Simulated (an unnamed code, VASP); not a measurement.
# MgO: VASP beside the unnamed code

File INCAR:

```
ALGO = Normal ; EDIFF = 1E-6
ENCUT = 520 ; ISIF = 2
ISMEAR = 0 ; LASPH = T
LCHARG = F ; LREAL = F
LWAVE = F ; NBANDS = 26
NELM = 80 ; PREC = Accurate
SIGMA = 0.05
```

The input KPOINTS:

```
k-points
0
Gamma
  6 6 6
```

Contents of POSCAR:

```
MgO
1.0
    4.1607146133      0.0000000000      0.0000000000
    0.0000000000     -4.1607146133      0.0000000000
    0.0000000000      0.0000000000     -4.1607146133
Mg O
4 4
Direct
   -0.0706985334      1.0706985334      1.0999828247
    0.5000000000      0.5000000000      1.0000000000
    0.5000000000      1.0000000000      0.5000000000
    0.0000000000      0.5000000000      0.5000000000
    0.5000000000      0.0000000000      0.0000000000
    0.0000000000      0.5000000000      0.0000000000
    0.0000000000      0.0000000000      0.5000000000
    0.5000000000      0.5000000000      0.5000000000
```

Input for the unnamed code:

```yaml
crystal:
  lattice:
    - [4.1607146133, 0.0, 0.0]
    - [0.0, -4.1607146133, 0.0]
    - [0.0, 0.0, -4.1607146133]
  atoms:
    - { symbol: Mg, position: [-0.0706985334, 1.0706985334, 1.0999828247] }
    - { symbol: Mg, position: [0.5, 0.5, 1.0] }
    - { symbol: Mg, position: [0.5, 1.0, 0.5] }
    - { symbol: Mg, position: [0.0, 0.5, 0.5] }
    - { symbol: O, position: [0.5, 0.0, 0.0] }
    - { symbol: O, position: [0.0, 0.5, 0.0] }
    - { symbol: O, position: [0.0, 0.0, 0.5] }
    - { symbol: O, position: [0.5, 0.5, 0.5] }
basis:
  ecutwfc: 420
kpoints:
  mp_grid: { grid: [6, 6, 6] }
hamiltonian:
  xc: lda
  pseudopotentials: { kind: paw, paw: { folder: soft_1 } }
scf:
  occupations: { method: gaussian, width: 0.05 }
output:
  forces: true
  stress: true
  eigenvalues: true
```

Alike in both runs: task single point; functional LDA; k mesh 6 × 6 × 6; occupations gaussian, width 0.05 eV; no spin polarisation.

```csv
,VASP,unnamed code
version,VASP 6.6.1,unnamed code
potentials or method,"VASP PAW LDA potentials, release 64 (Mg, O), cutoff 520 eV","scalar-relativistic, plane waves, PAW"
valence electrons in the cell,32,64
```

```tsv
	VASP	unnamed code	unnamed code less VASP
gap on the k mesh at the Fermi level (eV)	4.89	4.89	+0.002
least direct gap on the mesh (eV)	4.89	4.89	+0.002
pressure (GPa)	9.1	10.4	+1.28
traceless stress, the component that is largest in VASP (GPa)	6.15	5.79	-0.357
rms of the force components (eV/Å)	1.768	1.700	-0.0675
```

LDA's correlation is that of Perdew and Zunger in VASP and of Perdew and Wang (1992) in the unnamed code. Atom by atom the forces differ by 0.072 eV/Å (rms over components). VASP's potentials hold 32 valence electrons a cell and the unnamed code's 64, so a difference there can come from the potentials and not from the codes.

Cost of the runs:

|  | VASP | unnamed code |
| --- | --- | --- |
| wall time | not given | 17 s |
| run on | 1 core | 2 threads |
| processor | AMD EPYC 7571 | Arm Neoverse N1 |
| launch command | `mpirun -np 1 vasp_std > vasp.out` | `dft run input.yaml --threads 2 --pin off --max-ram 4096MiB --backend cpu --events-out ev --progress --plain --runs-dir out` |

Each run was timed once on a host shared with other jobs, which can slow it. A run may also have computed things that aren't shown. The unnamed code was a development build. These times show the scale of the cost.
